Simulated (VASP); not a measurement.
# Fe3Co (P4/mmm) in VASP: a series of runs

Fe3Co is run at these levels: LDA; tasks: single point.

All numbers are computed with VASP 6.6.1; they aren't measurements. Logs are shortened: lines on timing, memory, paths and dates and some standing lists are left out, and cuts for length are marked.

### 1 The cell of the first run

Symmetry: P4/mmm, No. 123, tetragonal system. Conventional cell: a = 4.109 Å, b = 4.109 Å, c = 2.894 Å, α = 90.00°, β = 90.00°, γ = 90.00°. Within 3.3 Å of Fe (site symmetry 4/mmm) lie 10 Fe at 2.51 to 2.89 Å and 4 Co at 2.91 Å. Within 3.3 Å of Fe (site symmetry mmm) lie 10 Fe at 2.51 to 2.91 Å and 4 Co at 2.51 Å. Co (site symmetry 4/mmm) has 12 Fe at 2.51 to 2.91 Å and 2 Co at 2.89 Å within 3.3 Å.

### 2 Single point, LDA, collinear spin, ferromagnetic start

Input file INCAR:

```
PREC = Accurate ; ENCUT = 520
EDIFF = 1E-7 ; ISMEAR = 0
SIGMA = 0.15 ; LREAL = False
LASPH = True ; NELM = 150
ALGO = Normal ; ISIF = 2
LWAVE = False ; LCHARG = False
ISPIN = 2 ; MAGMOM = 2.34 2.66 2.66 1.9
LORBIT = 11 ; LMAXMIX = 4
GGA = CA ; NBANDS = 28
```

Input file KPOINTS:

```
Automatic mesh
0
Gamma
  10 10 14
```

Input file POSCAR:

```
Fe3Co
1.0
    4.1085000000      0.0000000000      0.0000000000
    0.0000000000      4.1085000000      0.0000000000
    0.0000000000      0.0000000000      2.8938000000
Fe Co
3 1
Direct
    0.5000000000      0.5000000000      0.0000000000
    0.5000000000      0.0000000000      0.5000000000
    0.0000000000      0.5000000000      0.5000000000
    0.0000000000      0.0000000000      0.0000000000
```

Potentials or basis: VASP PAW LDA potentials, release 64 (Fe, Co).

Started as:

```sh
cat potpaw_LDA.64/Fe/POTCAR potpaw_LDA.64/Co/POTCAR > POTCAR
mpirun -np 1 vasp_std > vasp.out
```

OUTCAR:

```text
PREC = Accurate
   ENCUT = 520
   EDIFF = 1E-7
   ISMEAR = 0
   LREAL = False
   LASPH = True
   NELM = 150
   ISIF = 2
   ISPIN = 2
   LORBIT = 11
   GGA = CA

 ion  position               nearest neighbor table
   1  0.500  0.500  0.000-   2 2.51   3 2.51   2 2.51   3 2.51   2 2.51   2 2.51   3 2.51   3 2.51
                             4 2.91   4 2.91   4 2.91   4 2.91
   2  0.500  0.000  0.500-   1 2.51   4 2.51   1 2.51   4 2.51   1 2.51   1 2.51   4 2.51   4 2.51
                             3 2.91   3 2.91   3 2.91   3 2.91
   3  0.000  0.500  0.500-   1 2.51   4 2.51   1 2.51   4 2.51   4 2.51   4 2.51   1 2.51   1 2.51
                             2 2.91   2 2.91   2 2.91   2 2.91
   4  0.000  0.000  0.000-   2 2.51   3 2.51   2 2.51   3 2.51   3 2.51   3 2.51   2 2.51   2 2.51
                             1 2.91   1 2.91   1 2.91   1 2.91

  LATTYP: Found a simple tetragonal cell.
 ALAT       =     4.1085000000
 C/A-ratio  =     0.7043446513

  Lattice vectors:

 A1 = (   4.1085000000,   0.0000000000,   0.0000000000)
 A2 = (   0.0000000000,   4.1085000000,   0.0000000000)
 A3 = (   0.0000000000,   0.0000000000,   2.8938000000)

Analysis of symmetry for initial positions (statically):
=====================================================================
 Subroutine PRICEL returns:
 Original cell was already a primitive cell.

 Routine SETGRP: Setting up the symmetry group for a
 simple tetragonal supercell.

 Subroutine GETGRP returns: Found 16 space group operations
 (whereof 16 operations were pure point group operations)
 out of a pool of 16 trial point group operations.

The static configuration has the point symmetry D_4h.

Analysis of symmetry for dynamics (positions and initial velocities):
=====================================================================
 Subroutine PRICEL returns:
 Original cell was already a primitive cell.

 Routine SETGRP: Setting up the symmetry group for a
 simple tetragonal supercell.

 Subroutine GETGRP returns: Found 16 space group operations
 (whereof 16 operations were pure point group operations)
 out of a pool of 16 trial point group operations.

The dynamic configuration has the point symmetry D_4h.

Analysis of structural, dynamic, and magnetic symmetry:
=====================================================================
[... 138 lines left out ...]
   LORBIT       =     11    0 simple, 1 ext, 2 COOP (PROOUT), +10 PAW based schemes
   GGA     = CA    functional components
   LHFCALC =     F    Hartree Fock is set to
   AEXX    =    0.0000 exact exchange contribution
   IVDW    =     0    specifies the selected vdW correction
   LEPSILON=     F    determine dielectric tensor
   LRPA    =     F    only Hartree local field effects (RPA)
 spin polarized calculation
 Gauss-broadening in eV      SIGMA  =   0.15
  energy-cutoff  :      520.00
  volume of cell :       48.85
 maximum number of plane-waves:      1339
 NGX is ok and might be reduce to    32

 number of electron      32.9999981 magnetization       9.2910671

 Free energy of the ion-electron system (eV)
  ---------------------------------------------------
  ext. energy  EPLUGINS =         0.00000000
  ---------------------------------------------------
  free energy    TOTEN  =       -35.10457595 eV

  energy without entropy =      -35.07704158  energy(sigma->0) =      -35.09080877

 E-fermi :   5.9661     XC(G=0): -13.0187

 val. band max:        5.9650599746   @ k =   0.2000   0.2000   0.1429
 cond. band min:       5.9673559866   @ k =   0.3000   0.0000   0.0000
 fundamental gap:      0.0022960120
 Fermi energy:         5.9660904771

 spin component 1

 k-point     1 :       0.0000    0.0000    0.0000
  band No.  band energies     occupation
      1      -2.3683      1.00000
      2       1.1412      1.00000
      3       1.2340      1.00000
      4       1.3730      1.00000
      5       1.3864      1.00000
      6       2.5775      1.00000
[... 733 lines left out ...]
     27      14.3279      0.00000
     28      15.0728      0.00000

 [... further k-points ...]

 spin component 2

 k-point     1 :       0.0000    0.0000    0.0000
  band No.  band energies     occupation
      1      -2.0060      1.00000
      2       2.4847      1.00000
      3       2.5109      1.00000
      4       3.0395      1.00000
      5       3.0601      1.00000
      6       4.2972      1.00000
[... 733 lines left out ...]
     27      15.4552      0.00000
     28      15.6917      0.00000

 [... further k-points ...]

------------------------ aborting loop because EDIFF is reached ----------------------------------------

  FORCE on cell =-STRESS in cart. coord.  units (eV):
  Direction    XX          YY          ZZ          XY          YZ          ZX
  --------------------------------------------------------------------------------------
  -------------------------------------------------------------------------------------
  Total       -7.7020525     -7.7020525     -7.7426077      0.0000000      0.0000000      0.0000000
  in kB     -252.6282774   -252.6282774   -253.9584927      0.0000000      0.0000000      0.0000000
  external PRESSURE =    -253.0716825 kB  Pullay stress =       0.0000000 kB

 VOLUME and BASIS-vectors are now :
 -----------------------------------------------------------------------------
  energy-cutoff  :      520.00
  volume of cell :       48.85
      direct lattice vectors                 reciprocal lattice vectors
     4.108500000  0.000000000  0.000000000     0.243397834  0.000000000  0.000000000
     0.000000000  4.108500000  0.000000000     0.000000000  0.243397834  0.000000000
     0.000000000  0.000000000  2.893800000     0.000000000  0.000000000  0.345566383

 POSITION                                       TOTAL-FORCE (eV/Angst)
 -----------------------------------------------------------------------------------
      2.05425      2.05425      0.00000         0.000000      0.000000      0.000000
      2.05425      0.00000      1.44690         0.000000      0.000000      0.000000
      0.00000      2.05425      1.44690         0.000000      0.000000      0.000000
      0.00000      0.00000      0.00000         0.000000      0.000000      0.000000
 -----------------------------------------------------------------------------------
    total drift:                                0.000000     -0.000000     -0.000000

  FREE ENERGIE OF THE ION-ELECTRON SYSTEM (eV)
  ---------------------------------------------------
  free  energy   TOTEN  =       -35.1045759524 eV

  energy  without entropy=      -35.0770415805  energy(sigma->0) =      -35.09080877

 total charge

# of ion       s       p       d       tot
------------------------------------------
    1        0.458   0.462   6.231   7.151
    2        0.455   0.470   6.176   7.101
    3        0.455   0.470   6.176   7.101
    4        0.461   0.460   7.225   8.145
--------------------------------------------------
tot          1.829   1.861  25.808  29.498

 magnetization (x)

# of ion       s       p       d       tot
------------------------------------------
    1       -0.007  -0.031   2.413   2.374
    2       -0.007  -0.035   2.618   2.576
    3       -0.007  -0.035   2.618   2.576
    4       -0.016  -0.044   1.778   1.718
--------------------------------------------------
tot         -0.038  -0.144   9.427   9.244
```

Wall time 9.6 min (1 thread of Intel Xeon (Emerald Rapids), shared host); peak memory 0.42 GiB.

Results:

| Property | Result |
| --- | --- |
| Free energy | -35.1046 eV |
| Pressure | -25.3 GPa |
| Net moment | 9.29 μB per cell |
| Site moments | Fe +2.37, +2.58 (each value once); Co +1.72 μB |
| Valence electrons inside the program's atomic spheres | Fe 7.15, 7.10 (each value once); Co 8.14 |

Caveat: the cell stands under tension.

### 3 Single point, LDA, collinear spin, ferromagnetic start

This run uses another cell than the first one, of 9.36 Å³/atom.

Input file INCAR:

```
SYSTEM = Fe3Co
  PREC = Accurate
  ENCUT = 520
  EDIFF = 1E-7
  ISMEAR = 0
  SIGMA = 0.15
  LREAL = .FALSE.
  LASPH = .TRUE.
  NELM = 150
  ALGO = Fast
  ISIF = 2
  LWAVE = .FALSE.
  LCHARG = .TRUE.
  ISPIN = 2
  MAGMOM = 2.34 2.66 2.66 1.9
  LORBIT = 11
  LMAXMIX = 4
  GGA = CA
  LELF = .TRUE.
  LVHAR = .TRUE.
  NBANDS = 28
```

Input file KPOINTS:

```
Automatic mesh
0
G
  10 10 14
  0 0 0
```

Input file POSCAR:

```
Fe3Co
1.0
    3.7824000000      0.0000000000      0.0000000000
    0.0000000000      3.7824000000      0.0000000000
    0.0000000000      0.0000000000      2.6182000000
Fe Co
3 1
Direct
    0.5000000000      0.5000000000      0.0000000000
    0.5000000000      0.0000000000      0.5000000000
    0.0000000000      0.5000000000      0.5000000000
    0.0000000000      0.0000000000      0.0000000000
```

Potentials or basis: VASP PAW LDA potentials, release 64 (Fe, Co).

Started as:

```sh
cat potpaw_LDA.64/Fe/POTCAR potpaw_LDA.64/Co/POTCAR > POTCAR
mpirun -np 1 vasp_std > vasp.out
```

Wall time 12 min (1 thread of Intel Xeon 8481C, shared host); peak memory 0.34 GiB.

The run converged. Its results:

```yaml
Free_energy: -35.2971 eV
Pressure: 32.2 GPa
Band_gap_on_the_k_mesh: zero (filled and empty bands overlap)
Net_moment: 7.01 μB per cell
Site_moments: Fe +1.71, +1.90 (each value once); Co +1.38 μB
Valence_electrons_inside_the_program's_atomic_spheres: Fe 7.75, 7.72 (each value once); Co 8.69
```

Stress tensor (GPa, compression positive):
```
31.57  0.00  0.00
 0.00 31.57  0.00
 0.00  0.00 33.33
```

Levels at points of the mesh, in eV from the Fermi level:
Spin up:
| k point | band 18 | band 19 | band 20 | band 21 | band 22 | band 23 |
| --- | --- | --- | --- | --- | --- | --- |
| (0.00, 0.00, 0.00) | 0.07 | 0.15 | 0.15 | 0.33 | 0.77 | 0.77 |
| (0.50, 0.00, 0.00) | -1.20 | -1.09 | -0.83 | 0.20 | 0.71 | 5.64 |
| (0.50, 0.50, 0.00) | -1.34 | -1.24 | -1.20 | 0.18 | 0.35 | 0.58 |
| (0.00, 0.00, 0.50) | -0.98 | -0.70 | -0.57 | 0.64 | 0.88 | 9.70 |
| (0.50, 0.00, 0.50) | -0.46 | -0.33 | -0.26 | 2.67 | 2.85 | 3.03 |
| (0.50, 0.50, 0.50) | 0.29 | 0.29 | 0.39 | 0.45 | 0.67 | 0.67 |
Spin down:
```csv
k point,band 9,band 10,band 11,band 12,band 13,band 14,band 15,band 16,band 17,band 18
"(0.00, 0.00, 0.00)",-1.42,-1.42,0.26,0.44,0.44,0.44,0.67,0.90,1.23,1.36
"(0.50, 0.00, 0.00)",-2.04,-1.71,-1.27,-0.72,-0.27,0.06,0.08,0.17,0.52,0.54
"(0.50, 0.50, 0.00)",-1.57,-1.21,-1.21,-0.82,-0.78,-0.78,-0.63,-0.60,0.08,0.08
"(0.00, 0.00, 0.50)",-2.35,-1.97,-1.19,-1.19,-0.80,-0.80,-0.13,0.39,0.72,0.89
"(0.50, 0.00, 0.50)",-2.56,-2.22,-2.14,-2.12,0.10,0.43,0.64,0.75,0.77,1.44
"(0.50, 0.50, 0.50)",0.23,0.38,0.46,0.67,0.67,0.85,0.85,0.85,1.06,1.38
```

Caveat: the cell stands under pressure.
